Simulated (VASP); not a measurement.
Set up this calculation in VASP 6.6.1, as the native input.

* Task: single point
* Functional: PBE
* Potentials or basis: VASP PAW PBE potentials, release 64 (Cl, H)
* Cutoff: 400 eV
* k mesh: 1 × 1 × 1
* Occupations: fermi-dirac, width 0.02 eV
* Spin: no spin polarisation
* Dipole correction: no
* Further INCAR settings: ALGO = Normal; EDIFF = 1e-06; NBANDS = 66

The structure of HCl lies in POSCAR:

```
HCl
1.0
    9.2661270000      0.0000000000      0.0000000000
    0.0000000000      9.2661270000      0.0000000000
    0.0000000000      0.0000000000      9.2661270000
Cl H
12 12
Direct
   -0.0636619809      0.6987277425      0.0864978432
    0.1325580796      0.6219319032      0.7870602248
    0.4755816535      0.5978333774      0.0507223784
    0.4631816508      0.9623869822      0.5660617429
    0.1287269212      0.3086834446      0.0686478828
    0.5633745361      0.1292125610      1.0576695096
    0.8625934007      0.9380834085      0.4565661576
    0.7119047688      0.5846563510      0.5626298884
    0.2718935322      0.8992646011      0.1044449315
    0.2929487153      0.6133954348      0.3940157522
    0.8871343982      1.0161634953      0.8694247338
    1.0141885601      0.3642082609      0.5567158749
    0.0020073111      0.6535632417     -0.0290196756
    0.0653131562      0.5131377975      0.7242184356
    0.4525731193      0.4640450104      0.0527728575
    0.4535443989      0.8569491871      0.4715022792
    0.0225013104      0.2547018835     -0.0074141008
    0.6730212094      0.0534203773      1.0151382557
    0.9874999555      0.8999552888      0.4264133224
    0.8150870369      0.6777157274      0.5296495505
    0.3445992053      1.0131201526      0.0771303912
    0.3747844164      0.6150142341      0.2737281714
    0.9187009848      0.9245718303      0.9705241467
    0.8842313515      0.4265859943      0.5587663541
```

These files were run (other wordings do the same):

INCAR

```
  PREC = Accurate
  ENCUT = 400
  EDIFF = 1E-6
  ISMEAR = -1
  SIGMA = 0.02
  LREAL = F
  LASPH = T
  NELM = 120
  ALGO = Normal
  ISIF = 2
  LWAVE = F
  LCHARG = F
  GGA = PE
  NBANDS = 66
  GGA_COMPAT = F
```

KPOINTS

```
Automatic mesh
0
Gamma
  1 1 1
```

Potentials or basis: VASP PAW PBE potentials, release 64 (Cl, H).

Run with:

```console
$ cat potpaw_PBE.64/Cl/POTCAR potpaw_PBE.64/H/POTCAR > POTCAR
$ mpirun -np 1 vasp_gam > vasp.out
```

It gave:

```json
{
 "Pressure": "0.1 GPa",
 "Largest force": "1.621 eV/Å"
}
```

Caveat: the k points lie up to 0.68 Å⁻¹ apart.

Wall time 100 s on 1 thread of Intel Xeon 8481C, on a shared host, peak memory 0.5 GiB.
